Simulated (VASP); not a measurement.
Input of a VASP 6.6.1 run:

POSCAR

```
SnTe
1.0
    0.0000000000      3.1508500000      3.1508500000
    3.1508500000      0.0000000000      3.1508500000
    3.1508500000      3.1508500000      0.0000000000
Te Sn
1 1
Direct
    0.5000000000      0.5000000000      0.5000000000
    0.0000000000      0.0000000000      0.0000000000
```

File INCAR.step1:

```
SYSTEM = SnTe
ALGO = Normal ; EDIFF = 1E-5
ENCUT = 520 ; GGA = PE
ISIF = 2 ; ISMEAR = -1
LASPH = .True. ; LCHARG = .False.
LREAL = .False. ; LWAVE = .True.
NBANDS = 17 ; NELM = 80
PREC = Accurate ; SIGMA = 0.05
```

Contents of INCAR.step2:

```
SYSTEM = SnTe
ALGO = Normal ; EDIFF = 1E-6
ENCUT = 520 ; GGA = PE
HFSCREEN = 0.2079 ; ISIF = 2
ISMEAR = -1 ; ISTART = 1
LASPH = .True. ; LCHARG = .False.
LHFCALC = .True. ; LREAL = .False.
LWAVE = .False. ; NBANDS = 17
NELM = 80 ; PREC = Accurate
PRECFOCK = Normal ; SIGMA = 0.05
```

The input KPOINTS:

```
k-points
0
Gamma
  4 4 4
  0 0 0
```

Potentials or basis: VASP PAW PBE potentials, release 64 (Te, Sn_d).

The run is started by

```bash
$ cat potpaw_PBE.64/Te/POTCAR potpaw_PBE.64/Sn_d/POTCAR > POTCAR
$ cp INCAR.step1 INCAR
$ mpirun -np 1 vasp_std > vasp.out
$ cp INCAR.step2 INCAR
$ mpirun -np 1 vasp_std > vasp.out
```

Question: Predict the band gap on the k mesh.

Answer: 0.01 eV.

Question: What does it give for the pressure?

Answer: 0.6 GPa.

Caveat: the k points lie up to 0.43 Å⁻¹ apart; the PAW data sets were made with another functional, which shifts forces and pressure a little; spin-orbit coupling is left out, which moves the levels of the heavy elements. A k mesh can miss the band edges.

Time and hardware: the HSE06 single point behind this (2 atoms in its input) took 16 min of wall time on one MPI rank of Intel Xeon Platinum 8488C (Sapphire Rapids). The host was shared with other jobs.
